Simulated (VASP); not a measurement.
Set up this calculation in VASP 6.6.1, as the native input.

| Property | Result |
| --- | --- |
| Task | single point |
| Functional | PBE |
| Dispersion | D3(BJ) |
| Potentials or basis | VASP PAW PBE potentials, release 64 (W_sv, C, N, O) |
| Cutoff | 520 eV |
| k mesh | 4 × 5 × 1 |
| Occupations | gaussian, width 0.05 eV |
| Spin | no spin polarisation |
| Dipole correction | no |
| Further INCAR settings | LREAL = Auto; ALGO = Normal; EDIFF = 1e-07; NBANDS = 92 |

The structure of W8C8NO lies in POSCAR:

```
W8C8NO
1.0
    5.7136600000      0.0000000000      0.0000000000
    0.0000000000      5.6044600000      0.0000000000
    0.0000000000      0.0000000000     16.1234790000
W C N O
8 8 1 1
Direct
    0.0000000000      0.0000000000      0.0620214161
    0.2558571914      0.0006287849      0.2199202790
    0.0000000000      0.5000000000      0.0620214161
    0.2558554412      0.4993519447      0.2199182323
    0.5000000000      0.0000000000      0.0620214161
    0.7440376221      0.0001557688      0.2155335706
    0.5000000000      0.5000000000      0.0620214161
    0.7440568742      0.4998544017      0.2155506265
    0.4922695785      0.2500153449      0.1571155332
    0.3111534463      0.2500055313      0.3195582045
    0.4977900330      0.7499964314      0.1586053481
    0.3242854843      0.7500984930      0.3127782782
    0.9944608185      0.2500030333      0.1639917787
    0.5333723043      0.2501550551      0.2958525886
    1.0043777544      0.7499846551      0.1626084544
    0.7149370106      0.7500801148      0.3125233084
    0.5193184404      0.7497680419      0.3644306542
    0.5167421583      0.7490009742      0.4406922972
```

One way to write it, as run:

INCAR

```
SYSTEM = W8C8NO
  PREC = Accurate
  ENCUT = 520
  EDIFF = 1E-7
  ISMEAR = 0
  SIGMA = 0.05
  LREAL = Auto
  LASPH = .True.
  NELM = 80
  ALGO = Normal
  ISIF = 2
  LWAVE = .False.
  LCHARG = .False.
  GGA = PE
  IVDW = 12
  NBANDS = 92
```

KPOINTS

```
Automatic mesh
0
Gamma
  4 5 1
  0 0 0
```

Potentials or basis: VASP PAW PBE potentials, release 64 (W_sv, C, N, O).

The run is started by

```console
$ cat potpaw_PBE.64/W_sv/POTCAR potpaw_PBE.64/C/POTCAR potpaw_PBE.64/N/POTCAR potpaw_PBE.64/O/POTCAR > POTCAR
$ mpirun -np 1 vasp_std > vasp.out
```

It gave:

```
Largest force              : 1.210 eV/Å
Band gap on the k mesh     : zero (an odd number of electrons rules out a gap without spin polarisation)
Dispersion energy per atom : -0.252 eV
```

Caveat: the standard files for N, O and F lose accuracy on very short bonds; there is no dipole correction, which matters where the two faces differ; spin-orbit coupling is left out, which moves the levels of the heavy elements; an odd number of electrons without spin polarisation forces a metal; a magnetic or distorted state may lie lower.

Run time: 20 min on 1 thread of Intel(R) Xeon(R) Platinum 8375C CPU @ 2.90GHz (Ice Lake), on a shared host, peak memory 0.67 GiB.
